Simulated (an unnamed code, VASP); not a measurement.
## One calculation of CoSi3, two programs

```
Co Si
1.0
     0.00000    5.09976    5.09976
     5.09976    0.00000    5.09976
     5.09976    5.09976    0.00000
Co Si
2 6
Direct
  0.50000 0.50000 0.50000
  0.25000 0.25000 0.25000
  0.00000 0.00000 0.00000
  0.75000 0.75000 0.75000
  0.87517 0.87517 0.87517
  0.87517 0.87517 0.37450
  0.87517 0.37450 0.87517
  0.37450 0.87517 0.87517
```

Alike in both runs: functional PBE; k mesh 4 × 4 × 4; occupations gaussian, width 0.2 eV; collinear spin.

The unnamed code relaxed the structure, and its values are those at the end. VASP's run is a single point on that final structure, the one shown.

```csv
,VASP,unnamed code
version,VASP 6.6.1,unnamed code
potentials or method,"VASP PAW PBE potentials, release 64 (Co, Si)","scalar-relativistic, plane waves, PAW"
plane-wave cutoff (eV),600,420
valence electrons in the cell,42,58
```

The unnamed code gave:

| Quantity | Value |
| --- | --- |
| gap on the k mesh at the Fermi level (eV) | none |
| pressure (GPa) | 0.1 |
| rms of the force components (eV/Å) | 0.000 |
| net moment per atom (μB) | 0.60 |
| size of the moment on the site where the two differ most (μB) | 2.51 |

Question: Which values does VASP return?

Answer: gap on the k mesh at the Fermi level (eV): none; pressure (GPa): -0.2; rms of the force components (eV/Å): 0.029; net moment per atom (μB): 0.59; size of the moment on the site where the two differ most (μB): 2.23.

Site moments also hang on the region over which each program counts them. A gap of «none» marks a metal or a gap that the smearing closes. VASP's potentials hold 42 valence electrons a cell and the unnamed code's 58, so a difference there can come from the potentials and not from the codes.

Time and hardware:

|  | unnamed code | VASP |
| --- | --- | --- |
| wall time | 150 s | not given |
| run on | 1 thread | 1 core |
| processor | AMD EPYC 7R43 (Zen 3) | virtual AMD Turin |
| launch command | `dft run input.yaml --threads 1 --pin off --max-ram 2560MiB --backend cpu --events-out ev --progress --plain --runs-dir out` | `mpirun -np 1 vasp_std > vasp.out` |

Each run was timed once on a shared host, so it is rough. The unnamed code's time covers its whole relaxation, of 13 steps. The unnamed code was a development build. These times show the scale of the cost.
